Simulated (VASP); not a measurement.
# AgPb2: single point with r2SCAN

AgPb2:

```xyz
6
Lattice="-0.0011 -0.0008 5.9829 3.6671 -3.6672 2.9913 3.6675 3.6665 -2.9926" Properties=species:S:1:pos:R:3 pbc="T T T"
Ag    7.2588    0.0209    1.4808
Ag    0.0596    0.0142    4.5801
Pb    4.8162    1.0979    3.0274
Pb    2.5831    1.1682   -0.0511
Pb    2.5081   -1.1479    3.0145
Pb    4.8071   -1.0448    6.0035
```

| Quantity | Value |
| --- | --- |
| Program | VASP 6.6.1 |
| Task | single point |
| Functional | r2SCAN |
| Potentials or basis | VASP PAW PBE potentials, release 64 (Ag, Pb_d) |
| Cutoff | 520 eV |
| k mesh | 4 × 4 × 4 |
| Occupations | fermi-dirac, width 0.1 eV |
| Spin | no spin polarisation |

```yaml
Pressure: -1.3 GPa
Largest_force: 0.533 eV/Å
Band_gap_on_the_k_mesh: zero (bands 39 and 40 overlap by 2.16 eV)
Valence_electrons_inside_the_program's_atomic_spheres: Ag 9.85; Pb 11.94
```

Forces on the atoms (eV/Å):
```
Ag   0.233  0.046  0.187
Ag  -0.044 -0.022 -0.244
Pb   0.159  0.223  0.066
Pb  -0.344  0.305  0.115
Pb  -0.209 -0.069 -0.038
Pb   0.206 -0.483 -0.088
```

Stress tensor (GPa, compression positive):
```
-0.91 -0.27  0.04
-0.27 -0.98 -0.04
 0.04 -0.04 -2.14
```

Levels at points of the mesh, in eV from the Fermi level:
```
           k point  band 35  band 36  band 37  band 38  band 39  band 40  band 41  band 42  band 43  band 44
(0.00, 0.00, 0.00)    -2.71    -1.82    -1.65    -1.59    -1.56    -1.40    -1.36    -0.54     1.65     2.82
(0.50, 0.00, 0.00)    -3.63    -3.56    -1.23    -0.99     0.08     0.20     1.49     1.68     2.95     3.21
(0.00, 0.50, 0.00)    -2.91    -2.05    -1.98    -1.60    -1.34    -1.17     0.86     3.03     3.19     3.43
(0.50, 0.50, 0.00)    -3.60    -3.52    -1.19    -1.05     0.10     0.16     1.47     1.75     2.95     2.99
(0.00, 0.00, 0.50)    -3.00    -2.15    -1.96    -1.66    -1.30    -1.08     0.88     2.93     3.20     3.44
(0.50, 0.00, 0.50)    -3.61    -3.55    -1.17    -1.13     0.12     0.15     1.58     1.63     2.90     3.05
(0.00, 0.50, 0.50)    -4.53    -2.92    -0.99     0.64     0.77     0.86     1.78     2.13     2.30     3.90
(0.50, 0.50, 0.50)    -3.58    -3.51    -1.24    -1.06     0.09     0.11     1.55     1.61     2.86     3.07
```

It took 12 min on 1 thread of Intel(R) Xeon(R) 6975P-C (Granite Rapids), with other jobs on the host, peak memory 0.48 GiB.

Caveat: the PAW data sets were made with another functional, which shifts forces and pressure a little; spin-orbit coupling is left out, which moves the levels of the heavy elements; tetrahedron occupations give inexact forces and stress in metals.
